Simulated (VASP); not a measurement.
# Mo13HS26 (a cell with a defect) in VASP: notebook

The runs below take Mo13HS26 (a cell with a defect) through single point, with PBE.

All numbers are computed with VASP 6.6.1; they aren't measurements. Logs are shortened: lines on timing, memory, paths and dates and some standing lists are left out, and cuts for length are marked.

## Step 1: The cell of the first run

The cell holds a defect, 40 atoms: a = 9.965 Å, b = 9.965 Å, c = 9.965 Å, α = 70.38°, β = 70.38°, γ = 70.38°.

## Step 2: Single point, PBE (with an interstitial atom, then relaxed in part)

Input file INCAR:

```
SYSTEM = Mo13HS26
PREC = Accurate
ENCUT = 520
EDIFF = 1E-7
ISMEAR = 0
SIGMA = 0.01
LREAL = Auto
LASPH = .TRUE.
NELM = 80
ALGO = Normal
ISIF = 2
LWAVE = .FALSE.
LCHARG = .TRUE.
GGA = PE
LELF = .TRUE.
LVHAR = .TRUE.
NBANDS = 196
NELECT = 340.0
LUSENCCL = .FALSE.
```

Input file KPOINTS:

```
Automatic mesh
0
Gamma
  2 2 2
  0.5 0.5 0.5
```

Input file POSCAR:

```
Mo13HS26
1.0
    1.5925883332      6.4363691201      7.4383206521
   -6.3703533327     -1.8389626057      7.4383206521
    4.7777649996     -4.5974065144      7.4383206521
Mo S H
13 26 1
Direct
    0.0757344343      0.6936862158      0.2304575364
    1.0011890406      1.0000401020      1.0009160685
    0.1515808193      0.3836590649      0.4611660680
    0.3066083475      0.7682432063      0.9240062816
    0.3837180655      0.4611472630      0.1539474226
    0.5372720161      0.8390243646      0.6116190754
    0.7751836909      0.9307156569      0.3101027770
    0.2301613272      0.0747504643      0.6917817474
    0.4623181686      0.1536659344      0.3834304249
    0.6133904732      0.5359422101      0.8467256610
    0.6921764204      0.2314968628      0.0782436411
    0.8385245989      0.6129666595      0.5364666075
    0.9227842184      0.3060121710      0.7700025313
    0.4804413207      0.0909586252      0.6330938419
    0.4007160592      0.4030216624      0.4038875015
    0.5567407136      0.7866609014      0.8608660530
    0.7100178919      0.1782046645      0.3276142143
    0.7849298772      0.8604293522      0.5590135663
    0.9422211371      0.2501929314      0.0185233276
    0.1724063366      0.3247974144      0.7097075622
    0.6330187890      0.4814308309      0.0950526979
    0.8625394838      0.5571007930      0.7845732351
    0.0239979249      0.9429242323      0.2491069916
    0.0905885391      0.6330008502      0.4810298849
    0.2510409496      0.0182850155      0.9400153789
    0.3258215057      0.7104942622      0.1730629651
    0.3383680076      0.9560317943      0.4913658715
    0.2634454074      0.2623088476      0.2629865148
    0.4134254382      0.6439202374      0.7277038375
    0.5756455646      0.0286919769      0.1895026043
    0.6292076479      0.6974979751      0.4247321193
    0.8017172766      0.1079886668      0.8816124530
    0.0311684785      0.1847953278      0.5714093246
    0.4931309937      0.3371839532      0.9578047359
    0.7227631313      0.4117702989      0.6505875695
    0.8748987945      0.8045585400      0.1147171592
    0.9552616384      0.4934488741      0.3369719011
    0.1078038463      0.8773763260      0.8034664981
    0.1845314015      0.5707816598      0.0337192881
    0.5583501462      0.5792491175      0.4962508285
```

Potentials or basis: VASP PAW PBE potentials, release 64 (Mo_sv, S, H).

On the command line:

```bash
cat potpaw_PBE.64/Mo_sv/POTCAR potpaw_PBE.64/S/POTCAR potpaw_PBE.64/H/POTCAR > POTCAR
mpirun -np 1 vasp_std > vasp.out
```

OUTCAR:

```text
SYSTEM = Mo13HS26
   PREC = Accurate
   ENCUT = 520
   EDIFF = 1E-7
   ISMEAR = 0
   LREAL = Auto
   LASPH = .TRUE.
   NELM = 80
   ISIF = 2
   GGA = PE
   NELECT = 340.0

 ion  position               nearest neighbor table
   1  0.076  0.694  0.230-  36 2.40  24 2.41  39 2.41  26 2.41  23 2.42  37 2.42   2 3.17   4 3.17
                             7 3.18   5 3.19   3 3.20  12 3.21
   2  0.001  0.000  0.001-  32 2.41  25 2.41  19 2.41  38 2.42  23 2.42  36 2.42   7 3.16   1 3.17
                             4 3.18  13 3.18   8 3.18  11 3.20
   3  0.152  0.384  0.461-  20 2.41  24 2.41  15 2.41  33 2.41  28 2.41  37 2.42  13 3.18   5 3.19
                             8 3.19   1 3.20   9 3.20  12 3.21
   4  0.307  0.768  0.924-  26 2.41  39 2.41  16 2.41  25 2.41  38 2.41  29 2.42   1 3.17   2 3.18
                             5 3.18   8 3.18  10 3.19   6 3.21
   5  0.384  0.461  0.154-  15 2.41  28 2.41  34 2.41  26 2.41  39 2.41  21 2.42  10 3.17   4 3.18
                             9 3.18  11 3.18   3 3.19   1 3.19
   6  0.537  0.839  0.612-  29 2.40  18 2.41  27 2.41  16 2.42  14 2.45  31 2.46  12 3.12  10 3.18
                             4 3.21   7 3.21   8 3.21   9 3.22
   7  0.775  0.931  0.310-  18 2.37  17 2.38  23 2.38  36 2.42  30 2.42  31 2.86  11 3.16   2 3.16
                             1 3.18   9 3.18   6 3.21  12 3.21
   8  0.230  0.075  0.692-  25 2.41  14 2.41  38 2.41  33 2.41  27 2.42  20 2.42   2 3.18   4 3.18
                            13 3.19   3 3.19   9 3.20   6 3.21
   9  0.462  0.154  0.383-  30 2.40  14 2.41  28 2.41  15 2.41  17 2.42  27 2.42  11 3.17   7 3.18
[... 11 lines left out ...]
  16  0.557  0.787  0.861-  10 2.41   4 2.41   6 2.42
  17  0.710  0.178  0.328-   7 2.38  11 2.42   9 2.42
  18  0.785  0.860  0.559-   7 2.37   6 2.41  12 2.41
  19  0.942  0.250  0.019-  13 2.41   2 2.41  11 2.42
[... 9 lines left out ...]
  29  0.413  0.644  0.728-   6 2.40  10 2.41   4 2.42
  30  0.576  0.029  0.190-   9 2.40   7 2.42  11 2.42
  31  0.629  0.697  0.425-  40 1.43   6 2.46  12 2.46   7 2.86
  32  0.802  0.108  0.882-  13 2.41   2 2.41  11 2.41
  33  0.031  0.185  0.571-   3 2.41   8 2.41  13 2.42
  34  0.493  0.337  0.958-  10 2.41   5 2.41  11 2.41
  35  0.723  0.412  0.651-  12 2.40  10 2.41  13 2.42
  36  0.875  0.805  0.115-   1 2.40   7 2.42   2 2.42
  37  0.955  0.493  0.337-  12 2.41   3 2.42   1 2.42
  38  0.108  0.877  0.803-   8 2.41   4 2.41   2 2.42
  39  0.185  0.571  0.034-   1 2.41   4 2.41   5 2.41
  40  0.558  0.579  0.496-  31 1.43

  LATTYP: Found a trigonal (rhomboedric) cell.
 ALAT       =     9.9645270421
 COS(alpha) =     0.3358486993

  Lattice vectors:

 A1 = (   1.5925883332,   6.4363691201,   7.4383206521)
 A2 = (  -6.3703533327,  -1.8389626057,   7.4383206521)
 A3 = (   4.7777649996,  -4.5974065144,   7.4383206521)

Analysis of symmetry for initial positions (statically):
=====================================================================
 Subroutine PRICEL returns:
 Original cell was already a primitive cell.

 Routine SETGRP: Setting up the symmetry group for a
 trigonal (rhombohedral) supercell.

 Subroutine GETGRP returns: Found  1 space group operations
 (whereof  1 operations were pure point group operations)
 out of a pool of 12 trial point group operations.

The static configuration has the point symmetry C_1 .

Analysis of symmetry for dynamics (positions and initial velocities):
=====================================================================
 Subroutine PRICEL returns:
 Original cell was already a primitive cell.

 Routine SETGRP: Setting up the symmetry group for a
 trigonal (rhombohedral) supercell.

 Subroutine GETGRP returns: Found  1 space group operations
 (whereof  1 operations were pure point group operations)
 out of a pool of 12 trial point group operations.

The dynamic configuration has the point symmetry C_1 .

 Subroutine INISYM returns: Found  1 space group operations
 (whereof  1 operations are pure point group operations),
 and found     1 'primitive' translations

----------------------------------------------------------------------------------------

                                     Primitive cell

  volume of cell :     849.6028

  direct lattice vectors                    reciprocal lattice vectors
     1.592588333  6.436369120  7.438320652     0.024150333  0.097602409  0.044812983
    -6.370353333 -1.838962606  7.438320652    -0.096601332 -0.027886402  0.044812983
     4.777765000 -4.597406514  7.438320652     0.072450999 -0.069716006  0.044812983

  length of vectors
     9.964527042  9.964527042  9.964527042     0.110080299  0.110080299  0.110080299

  position of ions in fractional coordinates (direct lattice)
[... 87 lines left out ...]

Automatic generation of k-mesh.
 Grid dimensions read from file:
 generate k-points for:    2    2    2

 Generating k-lattice:

[... 30 lines left out ...]
 SYSTEM =  Mo13HS26
   PREC   = accura    normal or accurate (medium, high low for compatibility)
   ISTART =      0    job   : 0-new  1-cont  2-samecut
   ICHARG =      2    charge: 1-file 2-atom 10-const
   ISPIN  =      1    spin polarized calculation?
   LNONCOLLINEAR =      F non collinear calculations
   LSORBIT =      F    spin-orbit coupling
   LASPH  =      T    aspherical Exc in radial PAW
   ENCUT  =  520.0 eV  38.22 Ry    6.18 a.u.  18.53 18.53 18.53*2*pi/ulx,y,z
   NELM   =     80;   NELMIN=  2; NELMDL= -5     # of ELM steps
   EDIFF  = 0.1E-06   stopping-criterion for ELM
   LREAL  =      T    real-space projection
   EDIFFG = 0.1E-05   stopping-criterion for IOM
   NSW    =      0    number of steps for IOM
   IBRION =     -1    ionic relax: 0-MD 1-quasi-New 2-CG
   NFREE  =      0    steps in history (QN), initial steepest desc. (CG)
   ISIF   =      2    stress and relaxation
   ISYM   =      2    0-nonsym 1-usesym 2-fastsym
   POTIM  = 0.5000    time-step for ionic-motion
   TEBEG  =    0.0;   TEEND  =   0.0 temperature during run
   PSTRESS=    0.0 pullay stress
   NELECT =     340.0000    total number of electrons
   NUPDOWN=      -1.0000    fix difference up-down
   EMIN   =  10.00;   EMAX   =-10.00  energy-range for DOS
   EFERMI =   0.00;   METHOD = LEGACY
   ISMEAR =     0;   SIGMA  =   0.01  broadening in eV -4-tet -1-fermi 0-gaus
   EFERMI_NEDOS =   21; number of points for ismear=-14 and -15
   IALGO  =     38    algorithm
   IMIX   =      4    mixing-type and parameters
     AMIX     =   0.40;   BMIX     =  1.00
     AMIX_MAG =   1.60;   BMIX_MAG =  1.00
  volume/ion in A,a.u.               =      21.24       143.34
  Fermi-wavevector in a.u.,A,eV,Ry     =   1.206412  2.279789 19.802342  1.455431
  Thomas-Fermi vector in A             =   2.342080
   LORBIT       =      0    0 simple, 1 ext, 2 COOP (PROOUT), +10 PAW based schemes
   GGA     = PE    functional components
   LHFCALC =     F    Hartree Fock is set to
   AEXX    =    0.0000 exact exchange contribution
   IVDW    =     0    specifies the selected vdW correction
   LEPSILON=     F    determine dielectric tensor
   LRPA    =     F    only Hartree local field effects (RPA)
 non-spin polarized calculation
 Gauss-broadening in eV      SIGMA  =   0.01
  energy-cutoff  :      520.00
  volume of cell :      849.60
 maximum number of plane-waves:     22888
 NGX is ok and might be reduce to    80

 number of electron     340.0000004 magnetization

 Free energy of the ion-electron system (eV)
  ---------------------------------------------------
  ext. energy  EPLUGINS =         0.00000000
  ---------------------------------------------------
  free energy    TOTEN  =      -280.16947365 eV

  energy without entropy =     -280.16947365  energy(sigma->0) =     -280.16947365

 E-fermi :   5.9172     XC(G=0):  -9.4674

 val. band max:        5.7180521114   @ k =   0.2500  -0.2500   0.2500
 cond. band min:       6.4815525380   @ k =   0.2500   0.2500   0.2500
 fundamental gap:      0.7635004267
 Fermi energy:         5.9172132302

 k-point     1 :       0.2500    0.2500    0.2500
  band No.  band energies     occupation
      1     -56.2630      2.00000
      2     -56.2549      2.00000
      3     -56.2478      2.00000
      4     -56.2400      2.00000
      5     -56.2197      2.00000
      6     -56.2173      2.00000
[... 729 lines left out ...]
    181       6.8895      0.00000
    182       6.9473      0.00000
 [bands above 182 left out]

------------------------ aborting loop because EDIFF is reached ----------------------------------------

  FORCE on cell =-STRESS in cart. coord.  units (eV):
  Direction    XX          YY          ZZ          XY          YZ          ZX
  --------------------------------------------------------------------------------------
  -------------------------------------------------------------------------------------
  Total       11.2757381     10.2456958      9.6255685     -0.9111409     -0.0119287      0.0171845
  in kB       21.2637389     19.3212896     18.1518561     -1.7182257     -0.0224951      0.0324065
  external PRESSURE =      19.5789615 kB  Pullay stress =       0.0000000 kB

 VOLUME and BASIS-vectors are now :
 -----------------------------------------------------------------------------
  energy-cutoff  :      520.00
  volume of cell :      849.60
      direct lattice vectors                 reciprocal lattice vectors
     1.592588333  6.436369120  7.438320652     0.024150333  0.097602409  0.044812983
    -6.370353333 -1.838962606  7.438320652    -0.096601332 -0.027886402  0.044812983
     4.777765000 -4.597406514  7.438320652     0.072450999 -0.069716006  0.044812983

 POSITION                                       TOTAL-FORCE (eV/Angst)
 -----------------------------------------------------------------------------------
     -3.19734     -1.84772      7.43741        -0.000804     -0.003017      0.002048
      0.00601      0.00337      0.01596         0.000119     -0.002097      0.001138
      0.00071     -1.85007      7.41159        -0.000091      0.000216      0.000554
      0.00901     -3.68736     14.86815        -0.000881      0.000645     -0.002534
     -1.59104      0.91396      7.42949        -0.001616     -0.000396      0.000547
     -1.56706     -0.89671     14.78675         0.002095     -0.004203      0.005325
[... 32 lines left out ...]
     -3.18110     -0.01696      5.86908         0.000762     -0.000288      0.012290
     -0.42983      0.24706     12.15310        -0.040246      0.023010      0.034473
 -----------------------------------------------------------------------------------
    total drift:                                0.006110      0.003148     -0.004218

  FREE ENERGIE OF THE ION-ELECTRON SYSTEM (eV)
  ---------------------------------------------------
  free  energy   TOTEN  =      -280.1694736519 eV

  energy  without entropy=     -280.1694736519  energy(sigma->0) =     -280.16947365
```

It took 2.4 min on 1 × NVIDIA H100 80GB with 1 thread of AMD EPYC 7R13 (Zen 3), shared host; peak memory 2 GiB.

Results:

```
Free energy   : -280.1695 eV
Largest force : 0.068 eV/Å
```

Forces in eV/Å, atoms in the order of the input:
```
Mo  -0.001 -0.003  0.002
Mo   0.000 -0.002  0.001
Mo   0.000  0.000  0.001
Mo  -0.001  0.001 -0.003
Mo  -0.002  0.000  0.001
Mo   0.002 -0.004  0.005
Mo  -0.004  0.003  0.010
Mo   0.000  0.001  0.000
Mo   0.002  0.001  0.002
Mo  -0.001 -0.001  0.000
Mo   0.002  0.001  0.001
Mo   0.005  0.000  0.005
Mo   0.000  0.000 -0.003
S   -0.001 -0.002 -0.012
S    0.002 -0.001 -0.010
S    0.001  0.001 -0.013
S   -0.001  0.000 -0.011
S   -0.001  0.002 -0.006
S   -0.001 -0.001 -0.008
S    0.001  0.001 -0.009
S    0.000 -0.002 -0.010
S    0.000 -0.001 -0.012
S   -0.002  0.001 -0.011
S    0.001  0.002 -0.011
S    0.001  0.002 -0.010
S    0.002  0.000 -0.008
S    0.000 -0.003  0.008
S   -0.002 -0.001  0.007
S   -0.001  0.001  0.009
S   -0.005  0.000  0.010
S    0.045 -0.026 -0.044
S    0.000  0.001  0.012
S    0.000 -0.001  0.010
S   -0.001 -0.001  0.011
S   -0.002  0.002  0.012
S    0.000  0.006  0.009
S    0.001  0.002  0.009
S    0.000  0.001  0.011
S    0.001  0.000  0.012
H   -0.040  0.023  0.034
```

Caveat: the cell carries a net charge on a neutralising background, which shifts energy and pressure; the cell differs from its parent crystal (with an interstitial atom, then relaxed in part); the cell is charged against a uniform background, so pressure and absolute levels hang on convention.

## Step 3: Single point, PBE, collinear spin (with an interstitial atom, then relaxed in part)

Input file INCAR:

```
ALGO = Normal
EDIFF = 1E-6
ENCUT = 520
GGA = PE
ISIF = 2
ISMEAR = 0
ISPIN = 2
LASPH = T
LCHARG = F
LMAXMIX = 4
LORBIT = 11
LREAL = Auto
LUSENCCL = F
LWAVE = F
MAGMOM = 0 0 0 0 0 0 0 0 0 0 0 0 0 0 0.2 0 0 0 0 0 0 0 0 0 0 0 0 0 0.2 0 0.2 0 0 0 0.2 0 0 0 0 0.2
NBANDS = 200
NELM = 150
PREC = Accurate
SIGMA = 0.01
```

KPOINTS is that of step 2.

Input file POSCAR:

```
Mo13HS26
1.0
    1.5925883332      6.4363691201      7.4383206521
   -6.3703533327     -1.8389626057      7.4383206521
    4.7777649996     -4.5974065144      7.4383206521
Mo S H
13 26 1
Direct
    0.0749997108      0.6913434795      0.2318690660
    1.0003843230      0.9992625935      1.0007569076
    0.1522632257      0.3827246860      0.4620869242
    0.3059996299      0.7678966238      0.9244524689
    0.3836224051      0.4603279019      0.1546598514
    0.5349549764      0.8415931120      0.6153575311
    0.7723328440      0.9277355390      0.3067863175
    0.2297257989      0.0749252307      0.6926247411
    0.4611870616      0.1518493242      0.3849838374
    0.6137164098      0.5365674772      0.8473085177
    0.6915750157      0.2309532791      0.0779153961
    0.8425065088      0.6108303912      0.5386100752
    0.9224272068      0.3057234621      0.7703737660
    0.4796680816      0.0916947289      0.6342770223
    0.4017254834      0.4015275239      0.4044580473
    0.5558399149      0.7867579398      0.8637543505
    0.7103008362      0.1747914333      0.3274349117
    0.7844666207      0.8605332759      0.5567741514
    0.9415823576      0.2491061497      0.0193030491
    0.1719364238      0.3246285802      0.7111851710
    0.6328267817      0.4805181363      0.0961064726
    0.8633183740      0.5561408310      0.7869452211
    0.0210049107      0.9417518691      0.2498461344
    0.0920326387      0.6319903942      0.4815798590
    0.2499232760      0.0177006656      0.9414964388
    0.3248084568      0.7097531203      0.1738849408
    0.3374730711      0.9551476232      0.4934061829
    0.2629779842      0.2615961071      0.2636745048
    0.4135496178      0.6445938184      0.7283040241
    0.5723603053      0.0312134616      0.1872209778
    0.6359517806      0.7070620776      0.4230939742
    0.8012453973      0.1079141020      0.8809344939
    0.0311135340      0.1843879949      0.5719819411
    0.4929110571      0.3382182104      0.9572288298
    0.7232701859      0.4122495811      0.6510400253
    0.8772607306      0.8024260862      0.1111704917
    0.9554421592      0.4914933193      0.3390994838
    0.1077433816      0.8772938097      0.8031946873
    0.1846985197      0.5696799780      0.0341669036
    0.5637129250      0.5925513887      0.4778960776
```

Potentials or basis: VASP PAW PBE potentials, release 64 (Mo_sv, S, H).

On the command line:

```bash
cat potpaw_PBE.64/Mo_sv/POTCAR potpaw_PBE.64/S/POTCAR potpaw_PBE.64/H/POTCAR > POTCAR
mpirun -np 1 vasp_std > vasp.out
```

Run time: 2.9 min. Hardware: 1 × NVIDIA H100 80GB with 1 thread of AMD EPYC 7R13 (Zen 3), shared host; peak memory 2.4 GiB.

The run converged. Its results:

```
Free energy                                           : -285.9775 eV
Pressure                                              : 0.1 GPa
Largest force                                         : 0.063 eV/Å
Band gap on the k mesh                                : 0.46 eV
Net moment                                            : 1.00 μB per cell
Site moments                                          : Mo -0.01, +0.00, +0.01, +0.02, +0.52, -0.00 (each value once); S +0.01, +0.00, -0.00, +0.03 (each value once); H +0.06 μB
Valence electrons inside the program's atomic spheres : Mo 12.43, 12.44, 12.42 (each value once); S 3.70, 3.71 (each value once); H 0.56
```

Forces in eV/Å, atoms in the order of the input:
```
Mo   0.004 -0.003 -0.003
Mo  -0.001 -0.002 -0.003
Mo  -0.001  0.000  0.000
Mo   0.000  0.001 -0.002
Mo  -0.004 -0.003 -0.001
Mo   0.000 -0.008  0.009
Mo  -0.006  0.004  0.009
Mo   0.000 -0.001  0.000
Mo   0.004  0.000 -0.001
Mo   0.000  0.001 -0.003
Mo   0.001  0.002 -0.003
Mo   0.006  0.005  0.008
Mo  -0.001 -0.001  0.000
S    0.000  0.000 -0.011
S   -0.002  0.000 -0.011
S    0.001 -0.003 -0.013
S   -0.001  0.001 -0.010
S    0.001 -0.002 -0.010
S    0.000  0.000 -0.009
S    0.002  0.000 -0.013
S    0.003 -0.001 -0.012
S    0.002  0.000 -0.013
S    0.001  0.000 -0.011
S    0.000  0.001 -0.008
S    0.000  0.000 -0.011
S    0.001 -0.001 -0.010
S    0.003  0.002  0.010
S   -0.002 -0.001  0.011
S   -0.002 -0.001  0.014
S   -0.001  0.000  0.012
S    0.028 -0.016 -0.054
S    0.000  0.001  0.012
S    0.000  0.001  0.013
S   -0.001  0.000  0.014
S    0.000  0.003  0.013
S   -0.001  0.002  0.011
S   -0.001 -0.003  0.008
S    0.000  0.002  0.014
S    0.000  0.000  0.014
H   -0.031  0.018  0.039
```

Stress tensor (GPa, compression positive):
```
 0.23 -0.10  0.01
-0.10  0.11 -0.01
 0.01 -0.01 -0.16
```

Levels at points of the mesh, in eV from the valence-band top:
Spin up:
```tsv
k point	band 166	band 167	band 168	band 169	band 170	band 171	band 172	band 173	band 174	band 175
(0.25, 0.25, 0.25)	-1.26	-1.25	-1.21	-0.89	0.00	1.02	1.04	1.10	1.22	1.25
```
Spin down:
```
           k point  band 165  band 166  band 167  band 168  band 169  band 170  band 171  band 172  band 173  band 174
(0.25, 0.25, 0.25)     -1.24     -1.24     -1.22     -1.19     -0.86      0.46      1.04      1.07      1.14      1.23
```

Caveat: the cell differs from its parent crystal (with an interstitial atom, then relaxed in part).
